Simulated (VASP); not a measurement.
Wanted: the native input for a VASP 6.6.1 run.

* Task: single point
* Functional: PBEsol
* Potentials or basis: VASP PAW PBE potentials, release 64 (Sr_sv, Sn_d, O)
* Cutoff: 520 eV
* k mesh: 1 × 1 × 1, shifted
* Occupations: fermi-dirac, width 0.05 eV
* Spin: no spin polarisation
* Dipole correction: no
* Further INCAR settings: LREAL = Auto; ALGO = Normal; EDIFF = 1e-06; NBANDS = 190; ISYM = 0

The structure of Sr8Sn8O23 (a cell with a defect) lies in POSCAR:

```
Sr8Sn8O23
1.0
    8.1167000000      0.0000000000      0.0000000000
    0.0000000000      8.1167000000      0.0000000000
    0.0000000000      0.0000000000      8.1167000000
Sr Sn O
8 8 23
Direct
    0.9890650000      0.9819820000      0.9991350000
    0.0051150000      0.0108650000      0.5014430000
    0.9838330000      0.4845780000      0.0018440000
    0.0186710000      0.5149170000      0.5008420000
    0.4785990000      0.9860660000      0.0008030000
    0.5265270000      0.0074640000      0.5015860000
    0.4859430000      0.4753110000      0.0020970000
    0.5168030000      0.5269690000      0.5001960000
    0.2503840000      0.2473380000      0.2567490000
    0.2511530000      0.2480620000      0.7449920000
    0.2505850000      0.7484550000      0.2508200000
    0.2511320000      0.7475430000      0.7509750000
    0.7498840000      0.2495600000      0.2512030000
    0.7496660000      0.2500280000      0.7506780000
    0.7509140000      0.7495670000      0.2487950000
    0.7507230000      0.7488440000      0.7532700000
    0.2227800000      0.2883740000      0.0007370000
    0.2976190000      0.7194320000      0.0015090000
    0.2059380000      0.7777750000      0.5007990000
    0.7994090000      0.2231640000      0.0003210000
    0.6977070000      0.2763100000      0.5011320000
    0.7229680000      0.7999990000      0.0009320000
    0.7809380000      0.7080990000      0.5010040000
    0.9976420000      0.2841860000      0.2958480000
    0.9981190000      0.2823920000      0.7072260000
    0.9998710000      0.7126430000      0.2117170000
    0.0003850000      0.7113680000      0.7906050000
    0.5021260000      0.2116810000      0.2115990000
    0.5024240000      0.2097540000      0.7905800000
    0.5015330000      0.7845740000      0.2914700000
    0.5014800000      0.7855280000      0.7105420000
    0.2122590000      0.9961380000      0.2141970000
    0.2157640000      0.9957350000      0.7846320000
    0.2858450000      0.4998540000      0.2904150000
    0.2869920000      0.5001450000      0.7082740000
    0.7838060000      0.9991180000      0.2927160000
    0.7856670000      0.9983480000      0.7109500000
    0.7144360000      0.5000710000      0.2116740000
    0.7117070000      0.5004210000      0.7899890000
```

One way to write it, as run:

INCAR

```
PREC = Accurate
ENCUT = 520
EDIFF = 1E-6
ISMEAR = -1
SIGMA = 0.05
LREAL = Auto
LASPH = True
NELM = 120
ALGO = Normal
ISIF = 2
LWAVE = False
LCHARG = False
GGA = PS
ISYM = 0
NBANDS = 190
GGA_COMPAT = False
```

KPOINTS

```
Automatic mesh
0
Gamma
  1 1 1
  0.25 0.25 0.25
```

Potentials or basis: VASP PAW PBE potentials, release 64 (Sr_sv, Sn_d, O).

The run is started by

```bash
$ cat potpaw_PBE.64/Sr_sv/POTCAR potpaw_PBE.64/Sn_d/POTCAR potpaw_PBE.64/O/POTCAR > POTCAR
$ mpirun -np 1 vasp_std > vasp.out
```

It gave:

The pressure is 0.1 GPa, the largest force is 0.104 eV/Å and the band gap on the k mesh is 1.35 eV.

Caveat: the PAW data sets were made with another functional, which shifts forces and pressure a little; spin-orbit coupling is left out, which moves the levels of the heavy elements.

It took 12 min on 1 thread of Intel(R) Xeon(R) Platinum 8259CL CPU @ 2.50GHz (Skylake/Cascade Lake), with other jobs on the host, peak memory 0.65 GiB.
